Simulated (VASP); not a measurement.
Wanted: the native input for a VASP 6.6.1 run.

- Task: single point
- Functional: PBE
- Potentials or basis: VASP PAW PBE potentials, release 64 (Ac, I)
- Cutoff: 520 eV
- k mesh: 8 × 8 × 8
- Occupations: gaussian, width 0.05 eV
- Spin: no spin polarisation
- Dipole correction: no
- Further INCAR settings: ALGO = Normal; EDIFF = 1e-06; NBANDS = 20

The structure of AcI2 lies in POSCAR:

```
AcI2
1.0
    0.0000000000      4.0100596141      4.0100596141
    4.0100596141      0.0000000000      4.0100596141
    4.0100596141      4.0100596141      0.0000000000
Ac I
1 2
Direct
    0.0000000000      0.0000000000      0.0000000000
    0.2500000000      0.2500000000      0.2500000000
    0.7500000000      0.7500000000      0.7500000000
```

These files were run (other wordings do the same):

INCAR

```
SYSTEM = AcI2
  PREC = Accurate
  ENCUT = 520
  EDIFF = 1E-6
  ISMEAR = 0
  SIGMA = 0.05
  LREAL = .FALSE.
  LASPH = .TRUE.
  NELM = 100
  ALGO = Normal
  ISIF = 2
  LWAVE = .FALSE.
  LCHARG = .FALSE.
  GGA = PE
  NBANDS = 20
```

KPOINTS

```
regular mesh
0
G
  8 8 8
  0 0 0
```

Potentials or basis: VASP PAW PBE potentials, release 64 (Ac, I).

Launch:

```console
$ cat potpaw_PBE.64/Ac/POTCAR potpaw_PBE.64/I/POTCAR > POTCAR
$ mpirun -np 1 vasp_std > vasp.out
```

It gave:

| Quantity | Value |
| --- | --- |
| Pressure | 0.0 GPa |
| Band gap on the k mesh | zero (an odd number of electrons rules out a gap without spin polarisation) |

Caveat: spin-orbit coupling is left out, which moves the levels of the heavy elements; an odd number of electrons without spin polarisation forces a metal; a magnetic or distorted state may lie lower.

Run time: 42 s on 1 thread of Intel(R) Xeon(R) 6975P-C (Granite Rapids) (shared host), peak memory 0.31 GiB.
